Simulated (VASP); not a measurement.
# Si (Fd-3m) in VASP: G0W0 quasiparticle levels with PBE

Aim: the G0W0 quasiparticle levels of Si with PBE.

All numbers are computed with VASP 6.6.1; they aren't measurements. Logs are shortened: lines on timing, memory, paths and dates and some standing lists are left out, and cuts for length are marked.

**1. The cell of the first run**

It takes space group Fd-3m (No. 227, cubic). Conventional cell: a = 5.444 Å, b = 5.444 Å, c = 5.444 Å, α = 90.00°, β = 90.00°, γ = 90.00°. Within 3.1 Å of Si (site symmetry -43m) lie 4 Si at 2.36 Å.

**2. G0W0 quasiparticle levels, PBE**

File POSCAR:

```
Si
1.0
    0.0000000000      2.7221197378      2.7221197378
    2.7221197378      0.0000000000      2.7221197378
    2.7221197378      2.7221197378      0.0000000000
Si
2
Direct
    0.2500000000      0.2500000000      0.2500000000
    0.0000000000      0.0000000000      0.0000000000
```

File INCAR.step1:

```
ALGO = Normal ; EDIFF = 1E-8
ENCUT = 500 ; GGA = PE
ISMEAR = 0 ; LASPH = True
LCHARG = False ; LREAL = False
LWAVE = True ; NELM = 80
PREC = Accurate ; SIGMA = 0.01
```

File INCAR.step2:

```
ALGO = Exact ; EDIFF = 1E-8
ENCUT = 500 ; GGA = PE
ISMEAR = 0 ; ISTART = 1
LASPH = True ; LCHARG = False
LOPTICS = True ; LREAL = False
LWAVE = True ; NBANDS = 282
NELM = 1 ; PREC = Accurate
SIGMA = 0.01
```

File INCAR.step3:

```
ALGO = EVGW0 ; EDIFF = 1E-8
ENCUT = 500 ; ENCUTGW = 200
GGA = PE ; ISMEAR = 0
ISTART = 1 ; LASPH = True
LCHARG = False ; LREAL = False
LWAVE = False ; NBANDS = 282
NBANDSGW = 12 ; NELMGW = 1
NOMEGA = 96 ; OMEGAMAX = 20
PREC = Accurate ; PRECFOCK = Fast
SIGMA = 0.01
```

File KPOINTS:

```
k-points
0
Gamma
  4 4 4
```

Potentials or basis: VASP PAW PBE potentials, release 64 (Si_GW).

The run is started by

```bash
$ cat potpaw_PBE.64/Si_GW/POTCAR > POTCAR
$ cp INCAR.step1 INCAR
$ mpirun -np 1 vasp_std > vasp.out
$ cp INCAR.step2 INCAR
$ mpirun -np 1 vasp_std > vasp.out
$ cp INCAR.step3 INCAR
$ mpirun -np 1 vasp_std > vasp.out
```

OUTCAR:

```text
EDIFF = 1E-8
   ENCUT = 500
   ENCUTGW = 200
   GGA = PE
   ISMEAR = 0
   ISTART = 1
   LASPH = True
   LREAL = False
   NELMGW = 1
   PREC = Accurate
   PRECFOCK = Fast

 ion  position               nearest neighbor table
   1  0.250  0.250  0.250-   2 2.36   2 2.36   2 2.36   2 2.36
   2  0.000  0.000  0.000-   1 2.36   1 2.36   1 2.36   1 2.36

  LATTYP: Found a face centered cubic cell.
 ALAT       =     5.4442394756

  Lattice vectors:

 A1 = (   0.0000000000,   2.7221197378,   2.7221197378)
 A2 = (   2.7221197378,   0.0000000000,   2.7221197378)
 A3 = (   2.7221197378,   2.7221197378,   0.0000000000)

Analysis of symmetry for initial positions (statically):
=====================================================================
 Subroutine PRICEL returns:
 Original cell was already a primitive cell.

 Routine SETGRP: Setting up the symmetry group for a
 face centered cubic supercell.

 Subroutine GETGRP returns: Found 48 space group operations
 (whereof 24 operations were pure point group operations)
 out of a pool of 48 trial point group operations.

The static configuration has the point symmetry T_d .
 The point group associated with its full space group is O_h .

Analysis of symmetry for dynamics (positions and initial velocities):
=====================================================================
 Subroutine PRICEL returns:
 Original cell was already a primitive cell.

 Routine SETGRP: Setting up the symmetry group for a
 face centered cubic supercell.

 Subroutine GETGRP returns: Found 48 space group operations
 (whereof 24 operations were pure point group operations)
 out of a pool of 48 trial point group operations.

The dynamic configuration has the point symmetry T_d .
 The point group associated with its full space group is O_h .

 Subroutine INISYM returns: Found 48 space group operations
 (whereof 24 operations are pure point group operations),
 and found     1 'primitive' translations

----------------------------------------------------------------------------------------

                                     Primitive cell

  volume of cell :      40.3415

  direct lattice vectors                    reciprocal lattice vectors
     0.000000000  2.722119738  2.722119738    -0.183680384  0.183680384  0.183680384
     2.722119738  0.000000000  2.722119738     0.183680384 -0.183680384  0.183680384
     2.722119738  2.722119738  0.000000000     0.183680384  0.183680384 -0.183680384

  length of vectors
     3.849658652  3.849658652  3.849658652     0.318143758  0.318143758  0.318143758

  position of ions in fractional coordinates (direct lattice)
     0.250000000  0.250000000  0.250000000
     0.000000000  0.000000000  0.000000000

  ion indices of the primitive-cell ions
   primitive index   ion index
                 1           1
                 2           2

----------------------------------------------------------------------------------------

 KPOINTS: k-points

Automatic generation of k-mesh.
 Grid dimensions read from file:
 generate k-points for:    4    4    4

 Generating k-lattice:

  Cartesian coordinates                     Fractional coordinates (reciprocal lattice)
    -0.045920096  0.045920096  0.045920096     0.250000000  0.000000000  0.000000000
     0.045920096 -0.045920096  0.045920096     0.000000000  0.250000000  0.000000000
     0.045920096  0.045920096 -0.045920096     0.000000000  0.000000000  0.250000000

  Length of vectors
     0.079535940  0.079535940  0.079535940

  Shift w.r.t. Gamma in fractional coordinates (k-lattice)
     0.000000000  0.000000000  0.000000000

 Subroutine IBZKPT returns following result:
 ===========================================

 Found      8 irreducible k-points:

 Following reciprocal coordinates:
            Coordinates               Weight
  0.000000  0.000000  0.000000      1.000000
  0.250000  0.000000  0.000000      8.000000
  0.500000  0.000000  0.000000      4.000000
  0.250000  0.250000  0.000000      6.000000
  0.500000  0.250000  0.000000     24.000000
 -0.250000  0.250000  0.000000     12.000000
  0.500000  0.500000  0.000000      3.000000
 -0.250000  0.500000  0.250000      6.000000
   k-points           NKPTS =      8   k-points in BZ     NKDIM =     64   number of bands    NBANDS=    282
   number of dos      NEDOS =    301   number of ions     NIONS =      2
   total plane-waves  NPLWV =  21952
   dimension x,y,z NGX =    28 NGY =   28 NGZ =   28
   dimension x,y,z NGXF=    56 NGYF=   56 NGZF=   56
   ions per type =               2
   NGX,Y,Z   is equivalent  to a cutoff of  12.09, 12.09, 12.09 a.u.
   NGXF,Y,Z  is equivalent  to a cutoff of  24.18, 24.18, 24.18 a.u.
 SYSTEM =  unknown system
   PREC   = accura    normal or accurate (medium, high low for compatibility)
   ISTART =      1    job   : 0-new  1-cont  2-samecut
   ICHARG =      0    charge: 1-file 2-atom 10-const
   ISPIN  =      1    spin polarized calculation?
   LNONCOLLINEAR =      F non collinear calculations
   LSORBIT =      F    spin-orbit coupling
   LASPH  =      T    aspherical Exc in radial PAW
   ENCUT  =  500.0 eV  36.75 Ry    6.06 a.u.   7.02  7.02  7.02*2*pi/ulx,y,z
   NELM   =     60;   NELMIN=  2; NELMDL=  0     # of ELM steps
   EDIFF  = 0.1E-07   stopping-criterion for ELM
   LREAL  =      F    real-space projection
   EDIFFG = 0.1E-06   stopping-criterion for IOM
   NSW    =      0    number of steps for IOM
   IBRION =     -1    ionic relax: 0-MD 1-quasi-New 2-CG
   NFREE  =      0    steps in history (QN), initial steepest desc. (CG)
   ISIF   =      0    stress and relaxation
   ISYM   =      3    0-nonsym 1-usesym 2-fastsym
   POTIM  = 0.5000    time-step for ionic-motion
   TEBEG  =    0.0;   TEEND  =   0.0 temperature during run
   PSTRESS=    0.0 pullay stress
   NELECT =       8.0000    total number of electrons
   NUPDOWN=      -1.0000    fix difference up-down
   EMIN   =  10.00;   EMAX   =-10.00  energy-range for DOS
   EFERMI =   0.00;   METHOD = LEGACY
   ISMEAR =     0;   SIGMA  =   0.01  broadening in eV -4-tet -1-fermi 0-gaus
   EFERMI_NEDOS =   21; number of points for ismear=-14 and -15
   IALGO  =     38    algorithm
   IMIX   =      4    mixing-type and parameters
     AMIX     =   0.40;   BMIX     =  1.00
     AMIX_MAG =   1.60;   BMIX_MAG =  1.00
  volume/ion in A,a.u.               =      20.17       136.12
  Fermi-wavevector in a.u.,A,eV,Ry     =   0.954672  1.804069 12.400336  0.911399
  Thomas-Fermi vector in A             =   2.083440
   LORBIT       =      0    0 simple, 1 ext, 2 COOP (PROOUT), +10 PAW based schemes
   GGA     = PE    functional components
   LHFCALC =     T    Hartree Fock is set to
   PRECFOCK=fast      Normal, Fast or Accurate (Low or Medium for compatibility)
   ENCUT4O =  -1.0   cutoff for four orbital integrals eV
   NKREDX  =     1    reduce k-point grid by
   NKREDY  =     1    reduce k-point grid by
   NKREDZ  =     1    reduce k-point grid by
   AEXX    =    1.0000 exact exchange contribution
   HFSCREEN=    0.0000 screening length (either q_TF or 0.3 A-1)
   HFSCREENC=   0.0000 screening length for correlation (either q_TF or 0.3 A-1)
   ENCUTFOCK=  -1.0 apply spherical cutoff to Coloumb kernel
   IVDW    =     0    specifies the selected vdW correction
   LEPSILON=     F    determine dielectric tensor
   LRPA    =     F    only Hartree local field effects (RPA)
   LRPAFORCE           =     F    calculate RPA forces
   ENCUTGW             = 200.0    cutoff for response function in eV
   ENCUTGWSOFT         = 160.0    soft cutoff for Coulomb kernel in GW response function in eV
   ENCUTLF             =  -1.0    cutoff for local field effects
   NELMGW              =     1    number of iterations in solving QP/BSE equation
   NELMHF              =     1    number of iterations in the inner HF iteration
   NKREDLFX            =     1    NKREDLFY  =   1   NKREDLFZ  =   1
 non-spin polarized calculation
 Gauss-broadening in eV      SIGMA  =   0.01
  energy-cutoff  :      500.00
  volume of cell :       40.34
 maximum number of plane-waves:      1036
  NGX = 16; NGY = 16; NGZ = 16
   NGX = 13   NGY = 13   NGZ = 13
 maximum number of plane-waves:       268

 QP shifts <psi_nk| G(iteration)W_0 |psi_nk>: iteration 1
 for sc-GW calculations column KS-energies equals QP-energies in previous step
 and V_xc(KS)=  KS-energies - (<T + V_ion + V_H > + <T+V_H+V_ion>^1  + <V_x>^1)

 k-point   1 :       0.0000    0.0000    0.0000
  band No.  KS-energies  QP-energies   sigma(KS)   V_xc(KS)     V^pw_x(r,r')   Z            occupation Imag(sigma)

      1      -6.4855      -6.9848     -11.1631     -10.4400     -17.4657       0.6905       2.0000       1.1490
      2       5.4338       4.8308     -12.1977     -11.4007     -13.0140       0.7566       2.0000       0.0225
      3       5.4338       4.8308     -12.1977     -11.4007     -13.0140       0.7566       2.0000       0.0225
      4       5.4338       4.8308     -12.1977     -11.4007     -13.0140       0.7566       2.0000       0.0225
      5       7.9750       8.0309     -10.0099     -10.0839      -5.5639       0.7555       0.0000      -0.0690
      6       7.9750       8.0309     -10.0099     -10.0839      -5.5639       0.7555       0.0000      -0.0690
      7       7.9750       8.0309     -10.0099     -10.0839      -5.5639       0.7555       0.0000      -0.0690
      8       8.7111       8.8658     -10.8398     -11.0471      -5.8606       0.7461       0.0000      -0.0866
      9      13.1330      13.2347      -9.8531      -9.9885      -4.1855       0.7513       0.0000      -0.2107
     10      13.1330      13.2347      -9.8531      -9.9885      -4.1855       0.7513       0.0000      -0.2107
     11      13.3599      13.0613      -8.0900      -7.7047      -2.5874       0.7751       0.0000      -0.2782
     12      16.6356      16.3671      -8.6603      -8.3072      -2.2325       0.7603       0.0000      -0.5884

 k-point   2 :       0.2500    0.0000    0.0000
  band No.  KS-energies  QP-energies   sigma(KS)   V_xc(KS)     V^pw_x(r,r')   Z            occupation Imag(sigma)

      1      -5.6907      -6.1816     -11.2705     -10.5217     -17.2073       0.6555       2.0000       0.9980
      2       1.5131       0.9258     -11.5161     -10.7008     -13.7787       0.7203       2.0000       0.0985
      3       4.6751       4.0743     -11.9588     -11.1613     -12.9750       0.7535       2.0000       0.0240
      4       4.6751       4.0743     -11.9588     -11.1613     -12.9750       0.7535       2.0000       0.0240
      5       7.4263       7.4574     -10.1005     -10.1415      -5.6933       0.7597       0.0000      -0.0642
      6       8.9164       8.9667     -10.0529     -10.1200      -5.3246       0.7496       0.0000      -0.0869
      7       8.9164       8.9667     -10.0529     -10.1200      -5.3246       0.7496       0.0000      -0.0869
      8      12.2893      12.3097     -10.5790     -10.6068      -4.8292       0.7335       0.0000      -0.2073
      9      12.6093      12.6245      -9.5724      -9.5929      -3.9912       0.7430       0.0000      -0.2211
     10      12.6093      12.6245      -9.5724      -9.5929      -3.9912       0.7430       0.0000      -0.2211
     11      14.3939      14.1169      -8.2337      -7.8625      -2.4030       0.7461       0.0000      -0.3449
     12      17.2208      17.0141      -8.9532      -8.6702      -2.5935       0.7302       0.0000      -0.5185
[... 68 lines left out ...]
      1      -2.3656      -2.8884     -11.6096     -10.8557     -16.0037       0.6934       2.0000       0.4820
      2      -2.3656      -2.8884     -11.6096     -10.8557     -16.0037       0.6934       2.0000       0.4820
      3       2.5917       1.9509     -11.5207     -10.6457     -13.4143       0.7324       2.0000       0.0521
      4       2.5917       1.9509     -11.5207     -10.6457     -13.4143       0.7324       2.0000       0.0521
      5       6.1416       6.0662      -9.0508      -8.9535      -5.0216       0.7742       0.0000      -0.0572
      6       6.1416       6.0662      -9.0508      -8.9535      -5.0216       0.7742       0.0000      -0.0572
      7      15.4666      15.4768     -10.7460     -10.7603      -3.6989       0.7165       0.0000      -0.5321
      8      15.4666      15.4768     -10.7460     -10.7603      -3.6989       0.7165       0.0000      -0.5321
      9      16.3790      16.3443     -10.5452     -10.4979      -3.9854       0.7340       0.0000      -0.5434
     10      16.3790      16.3443     -10.5452     -10.4979      -3.9854       0.7340       0.0000      -0.5434
     11      17.9066      17.9140     -10.0920     -10.1022      -3.2817       0.7279       0.0000      -0.6945
     12      17.9066      17.9140     -10.0920     -10.1022      -3.2817       0.7279       0.0000      -0.6945

 k-point   8 :      -0.2500    0.5000    0.2500
  band No.  KS-energies  QP-energies   sigma(KS)   V_xc(KS)     V^pw_x(r,r')   Z            occupation Imag(sigma)

      1      -2.2043      -2.7213     -11.7317     -10.9796     -16.0619       0.6874       2.0000       0.4589
      2      -2.2043      -2.7213     -11.7317     -10.9796     -16.0619       0.6874       2.0000       0.4589
      3       1.5999       0.9783     -10.8539     -10.0058     -12.9020       0.7329       2.0000       0.0836
      4       1.5999       0.9783     -10.8539     -10.0058     -12.9020       0.7329       2.0000       0.0836
      5       9.6948       9.6099      -9.6761      -9.5642      -4.8825       0.7587       0.0000      -0.1017
      6       9.6948       9.6099      -9.6761      -9.5642      -4.8825       0.7587       0.0000      -0.1017
      7      10.3947      10.4553     -10.0247     -10.1064      -4.6787       0.7410       0.0000      -0.1441
      8      10.3947      10.4553     -10.0247     -10.1064      -4.6787       0.7410       0.0000      -0.1441
      9      15.9580      15.9508     -10.7006     -10.6908      -3.8805       0.7303       0.0000      -0.5349
     10      15.9580      15.9508     -10.7006     -10.6908      -3.8805       0.7303       0.0000      -0.5349
     11      18.3977      18.3995     -10.4215     -10.4240      -3.3861       0.7336       0.0000      -0.7277
     12      18.3977      18.3995     -10.4215     -10.4240      -3.3861       0.7336       0.0000      -0.7277
```

It took 1.8 min on 1 thread of Intel Xeon 6975P-C (Granite Rapids), shared host; peak memory 0.67 GiB.

Results:

```
Quasiparticle gap                                   : 1.24 eV
Least direct quasiparticle gap                      : 3.20 eV
Band gap of the starting levels on the mesh         : 0.71 eV
Least direct gap of the starting levels on the mesh : 2.54 eV
```

Caveat: the k points lie up to 0.50 Å⁻¹ apart; bands, screening cutoff and mesh are small and nothing is extrapolated, so the quasiparticle values aren't converged.
